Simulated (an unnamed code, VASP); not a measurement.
One calculation of BeS, two programs

POSCAR

```
BeS
1.0
    3.3002359560      0.0000000000      0.0000000000
   -1.6501179780      2.8580881764      0.0000000000
    0.0000000000      0.0000000000      4.9987672712
Be S
2 2
Direct
    0.0000000000      0.0000000000      0.0000000000
    0.0000000000      0.0000000000      0.5000000000
    0.3333333333      0.6666666667      0.2500000000
    0.6666666667      0.3333333333      0.7500000000
```

File INCAR.step1:

```
PREC = Accurate
ENCUT = 520
EDIFF = 1E-5
ISMEAR = 0
SIGMA = 0.01
LREAL = F
LASPH = T
NELM = 80
ALGO = Normal
ISIF = 2
LWAVE = T
LCHARG = F
GGA = PE
NBANDS = 16
```

Contents of INCAR.step2:

```
PREC = Accurate
ENCUT = 520
EDIFF = 1E-6
ISMEAR = 0
SIGMA = 0.01
LREAL = F
LASPH = T
NELM = 80
ALGO = Normal
ISIF = 2
LWAVE = F
LCHARG = F
GGA = PE
LHFCALC = T
HFSCREEN = 0.2079
PRECFOCK = Normal
ISTART = 1
NBANDS = 16
```

File KPOINTS:

```
Automatic mesh
0
Gamma
  6 6 4
```

Input for the unnamed code:

```yaml
crystal:
  lattice:
    - [3.300235956, 0.0, 0.0]
    - [-1.650117978, 2.8580881764, 0.0]
    - [0.0, 0.0, 4.9987672712]
  atoms:
    - { symbol: Be, position: [0.0, 0.0, 0.0] }
    - { symbol: Be, position: [0.0, 0.0, 0.5] }
    - { symbol: S, position: [0.3333333333, 0.6666666667, 0.25] }
    - { symbol: S, position: [0.6666666667, 0.3333333333, 0.75] }
kpoints:
  mp_grid: { grid: [6, 6, 4] }
  band_path:
    path:
      - [0.0, 0.0, 0.0]
      - [0.5, 0.0, 0.0]
      - [0.3333333333, 0.3333333333, 0.0]
      - [0.0, 0.0, 0.5]
      - [0.5, 0.0, 0.5]
      - [0.3333333333, 0.3333333333, 0.5]
    npoints: 1
hamiltonian:
  xc: hse06
scf:
  occupations: { method: fixed }
  n_extra_bands: 5
output:
  forces: true
  stress: true
  eigenvalues: true
```

Change from the starting cell: uniaxial_z strain -4.9%.

Alike in both runs: task single point; functional HSE06; k mesh 6 × 6 × 4; no spin polarisation.

|  | VASP | unnamed code |
| --- | --- | --- |
| version | VASP 6.6.1 | unnamed code |
| potentials or method | VASP PAW PBE potentials, release 64 (Be, S) | plane waves, PAW |
| plane-wave cutoff (eV) | 520 | 420 |
| occupations | gaussian, width 0.01 eV | fixed |
| valence electrons in the cell | 16 | 16 |

|  | VASP | unnamed code | unnamed code less VASP |
| --- | --- | --- | --- |
| gap on the k mesh at the Fermi level (eV) | 1.84 | 1.85 | +0.008 |
| pressure (GPa) | 4.0 | 4.3 | +0.26 |
| traceless stress, the component that is largest in VASP (GPa) | 6.95 | 7.00 | +0.049 |

The unnamed code's warnings: stress exchange threshold loose, stress scf threshold loose.
